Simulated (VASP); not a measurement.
# Sc4SiN (P4/mmm) in VASP: single point with PBE

Aim: the single point of Sc4SiN with PBE.

Everything below comes from runs of VASP 6.6.1. Logs are shortened: lines on timing, memory, paths and dates and some standing lists are left out, and cuts for length are marked.

### 1 The cell of the first run

Symmetry: P4/mmm, No. 123, tetragonal system. Conventional cell: a = 3.091 Å, b = 3.091 Å, c = 10.811 Å, α = 90.00°, β = 90.00°, γ = 90.00°. Within 3.8 Å of Sc (site symmetry 4mm) lie 4 N at 2.86 Å and 9 Sc at 2.91 to 3.68 Å and 1 Si at 3.56 Å. Sc (site symmetry 4mm) has 4 Si at 2.74 Å and 9 Sc at 2.91 to 3.30 Å within 3.6 Å. Within 3.6 Å of Si (site symmetry 4/mmm) lie 10 Sc at 2.74 to 3.56 Å and 4 Si at 3.09 Å. N (site symmetry 4/mmm) has 10 Sc at 2.86 to 3.76 Å and 4 N at 3.09 Å within 3.8 Å.

The cell was generated, and may not be a known phase.

### 2 Single point, PBE, collinear spin, ferromagnetic start

Input file INCAR:

```
SYSTEM = Sc4SiN
PREC = Accurate
ENCUT = 520
EDIFF = 1E-6
ISMEAR = 0
SIGMA = 0.1
LREAL = .FALSE.
LASPH = .TRUE.
NELM = 150
ALGO = Normal
ISIF = 2
LWAVE = .FALSE.
LCHARG = .FALSE.
ISPIN = 2
MAGMOM = 0 0 0 0 0 1
LORBIT = 11
LMAXMIX = 4
GGA = PE
NBANDS = 40
```

Input file KPOINTS:

```
regular mesh
0
G
  6 6 2
  0 0 0
```

Input file POSCAR:

```
Sc4SiN
1.0
    3.0911352000      0.0000000000      0.0000000000
    0.0000000000      3.0911352000      0.0000000000
    0.0000000000      0.0000000000     10.8109279300
Sc Si N
4 1 1
Direct
    0.5000000000      0.5000000000      0.1703388400
    0.0000000000      0.0000000000      0.6526067300
    0.0000000000      0.0000000000      0.3473932700
    0.5000000000      0.5000000000      0.8296611600
    0.5000000000      0.5000000000      0.5000000000
    0.0000000000      0.0000000000      0.0000000000
```

Potentials or basis: VASP PAW PBE potentials, release 64 (Sc_sv, Si, N).

On the command line:

```
cat potpaw_PBE.64/Sc_sv/POTCAR potpaw_PBE.64/Si/POTCAR potpaw_PBE.64/N/POTCAR > POTCAR
mpirun -np 1 vasp_std > vasp.out
```

OUTCAR:

```text
SYSTEM = Sc4SiN
   PREC = Accurate
   ENCUT = 520
   EDIFF = 1E-6
   ISMEAR = 0
   LREAL = .FALSE.
   LASPH = .TRUE.
   NELM = 150
   ISIF = 2
   ISPIN = 2
   LORBIT = 11
   GGA = PE

 ion  position               nearest neighbor table
   1  0.500  0.500  0.170-   3 2.91   3 2.91   3 2.91   3 2.91
   2  0.000  0.000  0.653-   5 2.74   5 2.74   5 2.74   5 2.74   4 2.91   4 2.91   4 2.91   4 2.91
                             3 3.30
   3  0.000  0.000  0.347-   5 2.74   5 2.74   5 2.74   5 2.74   1 2.91   1 2.91   1 2.91   1 2.91
                             2 3.30
   4  0.500  0.500  0.830-   2 2.91   2 2.91   2 2.91   2 2.91
   5  0.500  0.500  0.500-   2 2.74   3 2.74   2 2.74   3 2.74   2 2.74   3 2.74   2 2.74   3 2.74

   6  0.000  0.000  0.000-

  LATTYP: Found a simple tetragonal cell.
 ALAT       =     3.0911352000
 C/A-ratio  =     3.4973973089

  Lattice vectors:

 A1 = (   3.0911352000,   0.0000000000,   0.0000000000)
 A2 = (   0.0000000000,   3.0911352000,   0.0000000000)
 A3 = (   0.0000000000,   0.0000000000,  10.8109279300)

Analysis of symmetry for initial positions (statically):
=====================================================================
 Subroutine PRICEL returns:
 Original cell was already a primitive cell.

 Routine SETGRP: Setting up the symmetry group for a
 simple tetragonal supercell.

 Subroutine GETGRP returns: Found 16 space group operations
 (whereof 16 operations were pure point group operations)
 out of a pool of 16 trial point group operations.

The static configuration has the point symmetry D_4h.

Analysis of symmetry for dynamics (positions and initial velocities):
=====================================================================
 Subroutine PRICEL returns:
 Original cell was already a primitive cell.

 Routine SETGRP: Setting up the symmetry group for a
 simple tetragonal supercell.

 Subroutine GETGRP returns: Found 16 space group operations
 (whereof 16 operations were pure point group operations)
 out of a pool of 16 trial point group operations.

The dynamic configuration has the point symmetry D_4h.

Analysis of structural, dynamic, and magnetic symmetry:
=====================================================================
 Subroutine PRICEL returns:
 Original cell was already a primitive cell.

 Routine SETGRP: Setting up the symmetry group for a
 simple tetragonal supercell.

 Subroutine GETGRP returns: Found 16 space group operations
 (whereof 16 operations were pure point group operations)
 out of a pool of 16 trial point group operations.

[... 139 lines left out ...]
 NGX is ok and might be reduce to    24

 number of electron      52.9999982 magnetization       0.2535040

 Free energy of the ion-electron system (eV)
  ---------------------------------------------------
  ext. energy  EPLUGINS =         0.00000000
  ---------------------------------------------------
  free energy    TOTEN  =       -37.69149948 eV

  energy without entropy =      -37.65335857  energy(sigma->0) =      -37.67242903

 E-fermi :   5.2401     XC(G=0): -10.8089

 val. band max:        5.2386915395   @ k =   0.3333   0.1667   0.5000
 cond. band min:       5.2419627023   @ k =   0.5000   0.5000   0.0000
 fundamental gap:      0.0032711628
 Fermi energy:         5.2401314373

 spin component 1

 k-point     1 :       0.0000    0.0000    0.0000
  band No.  band energies     occupation
      1     -43.9636      1.00000
      2     -43.9615      1.00000
      3     -43.2683      1.00000
      4     -43.2572      1.00000
      5     -22.7091      1.00000
      6     -22.6661      1.00000
[... 809 lines left out ...]
     37       9.2806      0.00000
     38       9.8296      0.00000
 Fermi energy:         5.2401314373

 spin component 2

 k-point     1 :       0.0000    0.0000    0.0000
  band No.  band energies     occupation
      1     -43.9190      1.00000
      2     -43.9169      1.00000
      3     -43.2343      1.00000
      4     -43.2233      1.00000
      5     -22.6709      1.00000
      6     -22.6277      1.00000
[... 809 lines left out ...]
     37       9.3342      0.00000
     38       9.8549      0.00000
 [bands above 38 left out]

------------------------ aborting loop because EDIFF is reached ----------------------------------------

  FORCE on cell =-STRESS in cart. coord.  units (eV):
  Direction    XX          YY          ZZ          XY          YZ          ZX
  --------------------------------------------------------------------------------------
  -------------------------------------------------------------------------------------
  Total        5.3873940      5.3873940      1.3710578      0.0000000     -0.0000000      0.0000000
  in kB       83.5584438     83.5584438     21.2650973      0.0000000     -0.0000000      0.0000000
  external PRESSURE =      62.7939950 kB  Pullay stress =       0.0000000 kB

 VOLUME and BASIS-vectors are now :
 -----------------------------------------------------------------------------
  energy-cutoff  :      520.00
  volume of cell :      103.30
      direct lattice vectors                 reciprocal lattice vectors
     3.091135200  0.000000000  0.000000000     0.323505746  0.000000000  0.000000000
     0.000000000  3.091135200  0.000000000     0.000000000  0.323505746  0.000000000
     0.000000000  0.000000000 10.810927930     0.000000000  0.000000000  0.092498998

 POSITION                                       TOTAL-FORCE (eV/Angst)
 -----------------------------------------------------------------------------------
      1.54557      1.54557      1.84152         0.000000     -0.000000     -4.450137
      0.00000      0.00000      7.05528         0.000000      0.000000     -1.274101
      0.00000      0.00000      3.75564        -0.000000      0.000000      1.274101
      1.54557      1.54557      8.96941        -0.000000      0.000000      4.450137
      1.54557      1.54557      5.40546         0.000000      0.000000      0.000000
      0.00000      0.00000      0.00000         0.000000      0.000000      0.000000
 -----------------------------------------------------------------------------------
    total drift:                                0.000000     -0.000000      0.000000

  FREE ENERGIE OF THE ION-ELECTRON SYSTEM (eV)
  ---------------------------------------------------
  free  energy   TOTEN  =       -37.6914994805 eV

  energy  without entropy=      -37.6533585745  energy(sigma->0) =      -37.67242903

 total charge

# of ion       s       p       d       tot
------------------------------------------
    1        2.269   6.119   1.059   9.446
    2        2.297   6.174   1.275   9.746
    3        2.297   6.174   1.275   9.746
    4        2.269   6.119   1.059   9.446
    5        0.786   0.888   0.000   1.674
    6        1.303   2.088   0.000   3.391
--------------------------------------------------
tot         11.220  27.562   4.667  43.449

 magnetization (x)

# of ion       s       p       d       tot
------------------------------------------
    1        0.002   0.007   0.053   0.062
    2        0.001   0.006   0.043   0.049
    3        0.001   0.006   0.043   0.049
    4        0.002   0.007   0.053   0.062
    5       -0.001  -0.001   0.000  -0.001
    6       -0.001  -0.042   0.000  -0.044
--------------------------------------------------
tot          0.004  -0.017   0.190   0.178
```

Run time: 4.3 min. Hardware: 1 thread of Intel Xeon Platinum 8259CL at 2.50GHz (Skylake/Cascade Lake), shared host; peak memory 0.3 GiB.

What came out:

```
Free energy                                           : -37.6915 eV
Pressure                                              : 6.3 GPa
Largest force                                         : 4.450 eV/Å
Net moment                                            : 0.25 μB per cell
Site moments                                          : Sc +0.06, +0.05 (each value once); Si -0.00; N -0.04 μB
Valence electrons inside the program's atomic spheres : Sc 9.45, 9.75 (each value once); Si 1.67; N 3.39
```

Forces on the atoms (eV/Å):
```
Sc   0.000  0.000 -4.450
Sc   0.000  0.000 -1.274
Sc   0.000  0.000  1.274
Sc   0.000  0.000  4.450
Si   0.000  0.000  0.000
N    0.000  0.000  0.000
```

Caveat: the stress differs along the axes, from 2 to 8 GPa; a moment this small can come from the mesh or the smearing; forces of over 1 eV/Å act on the atoms, so gaps and moduli don't describe the material at rest.
